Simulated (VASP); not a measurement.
Set up this calculation in VASP 6.6.1, as the native input.

- Task: relaxation of the atoms
- Functional: PBEsol
- Potentials or basis: VASP PAW PBE potentials, release 64 (Ni, Al, F)
- Cutoff: 520 eV
- k mesh: 10 × 10 × 1
- Occupations: gaussian, width 0.1 eV
- Spin: no spin polarisation
- Dipole correction: yes
- Atoms held fixed (from 0): [0, 1, 3]
- Further INCAR settings: ALGO = Normal; EDIFF = 1e-07; NELMDL = -8; IBRION = 2; EDIFFG = -0.03; NSW = 90

The structure of Al3Ni3F lies in POSCAR:

```
Al3Ni3F
1.0
    2.8621655562      0.0000000000      0.0000000000
    0.0000000000      2.8621655562      0.0000000000
    0.0000000000      0.0000000000     26.1554138905
Ni Al F
3 3 1
Selective dynamics
Direct
    0.5000000000      0.5000000000      0.3249805198  F F F
    0.5000000000      0.5000000000      0.4344097021  F F F
    0.5000000000      0.5000000000      0.5461081300  T T T
    0.0000000000      0.0000000000      0.3796951109  F F F
    0.0000000000      0.0000000000      0.4892465214  T T T
    0.0000000000      0.0000000000      0.5974672255  T T T
    0.0000000000      0.5000000000      0.6379942080  T T T
```

These files were run (other wordings do the same):

INCAR

```
PREC = Accurate
ENCUT = 520
EDIFF = 1E-7
ISMEAR = 0
SIGMA = 0.1
LREAL = False
LASPH = True
NELM = 120
ALGO = Normal
ISIF = 2
LWAVE = False
LCHARG = False
LDIPOL = True
IDIPOL = 3
DIPOL = 0.5 0.5 0.487
GGA = PS
IBRION = 2
NSW = 90
EDIFFG = -0.03
GGA_COMPAT = False
NELMIN = 4
NELMDL = -8
KPAR = 4
```

KPOINTS

```
regular mesh
0
Gamma
  10 10 1
```

Potentials or basis: VASP PAW PBE potentials, release 64 (Ni, Al, F).

Run with:

```sh
$ cat potpaw_PBE.64/Ni/POTCAR potpaw_PBE.64/Al/POTCAR potpaw_PBE.64/F/POTCAR > POTCAR
$ mpirun -np 4 vasp_std > vasp.out
```

It gave:

| Item | Value |
| --- | --- |
| Energy gained by relaxing | 50.9 meV/atom |
| Ionic steps | 18 |
| Band gap on the k mesh | zero (bands 23 and 24 overlap by 1.24 eV) |

Caveat: the run has no spin polarisation.

It took 18 min on 4 MPI ranks on Intel(R) Xeon(R) Platinum 8259CL CPU @ 2.50GHz (Skylake/Cascade Lake), with other jobs on the host, peak memory 0.47 GiB a rank.
